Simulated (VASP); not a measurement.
A run of VASP 6.6.1 is set up as follows.

Contents of INCAR:

```
SYSTEM = H3C2N
  PREC = Accurate
  ENCUT = 520
  EDIFF = 1E-6
  ISMEAR = -1
  SIGMA = 0.02
  LREAL = Auto
  LASPH = .TRUE.
  NELM = 120
  ALGO = Normal
  ISIF = 2
  LWAVE = .FALSE.
  LCHARG = .FALSE.
  GGA = PE
  IVDW = 12
  NBANDS = 72
  GGA_COMPAT = .FALSE.
```

The input KPOINTS:

```
Automatic mesh
0
G
  1 1 1
  0 0 0
```

File POSCAR:

```
H3C2N
1.0
    7.4745810000      0.0000000000      0.0000000000
    0.0000000000      7.4745810000      0.0000000000
    0.0000000000      0.0000000000      7.4745810000
C N H
12 6 18
Direct
    0.0980523189      0.1586577228      0.7924323785
    0.2299794463      0.2775406407      0.8895080540
    1.1246918055      0.9161048626      0.3325938939
    1.0496909459      0.8050618490      0.1885858217
    0.7516943090      0.4043035991      0.1454529692
    0.8875547673      0.3785095111      0.2810190966
    0.4310609518      0.7786924779      0.9488157263
    0.5217148627      0.8700420800      1.0973457910
    0.4159564262      0.2482814756      0.4293083452
    0.4412822605      0.4295491614      0.4684543522
    0.8076706908      0.7143945594      0.6408921115
    0.7429580334      0.8899227930      0.6828610192
    0.3235231513      0.3633113348      0.9738873657
    0.9953200052      0.7414061069      0.0568593745
    0.9937814574      0.3634585002      0.3948448749
    0.5765005423      0.9165463589      1.2369656573
    0.4516373560      0.5696239027      0.5280295979
    0.6957045485      1.0325929975      0.7173244895
    0.0632008670      0.2254306964      0.6726263318
    0.1559953662      0.0383165290      0.7477074635
   -0.0178070182      0.1318468554      0.8815878776
    1.2317881096      0.8499205507      0.4037550734
    1.1787684152      1.0293018431      0.2543821520
    1.0216091042      0.9654186636      0.4101500807
    0.7730600551      0.5408463699      0.0943464256
    0.7886863491      0.3414639563      0.0200947719
    0.6205966595      0.3789376287      0.1940443217
    0.3656793605      0.8632457124      0.8542552419
    0.5163767708      0.7168562358      0.8473250875
    0.3479258570      0.6824596589      1.0188664756
    0.5208051127      0.1714744947      0.5092191790
    0.2777145635      0.1976967003      0.4543532273
    0.4383523304      0.2091889833      0.2868388208
    0.7564169818      0.6150578875      0.7273183607
    0.7510253752      0.6997582875      0.5061153261
    0.9593313659      0.7092036330      0.6409054902
```

Potentials or basis: VASP PAW PBE potentials, release 64 (C, N, H).

Launch:

```bash
$ cat potpaw_PBE.64/C/POTCAR potpaw_PBE.64/N/POTCAR potpaw_PBE.64/H/POTCAR > POTCAR
$ mpirun -np 1 vasp_gam > vasp.out
```

(1) Estimate the pressure.

(2) What does it give for the largest force?

(3) Estimate the dispersion energy per atom.

Results:

(1) 2.0 GPa.

(2) 4.749 eV/Å.

(3) -0.056 eV.

Caveat: the k points lie up to 0.84 Å⁻¹ apart.

Cost: the PBE+D3(BJ) single point behind this (36 atoms in its input) needed 2.6 min of wall time on one MPI rank of Intel Xeon (Emerald Rapids). The host was shared, so the time is rough.
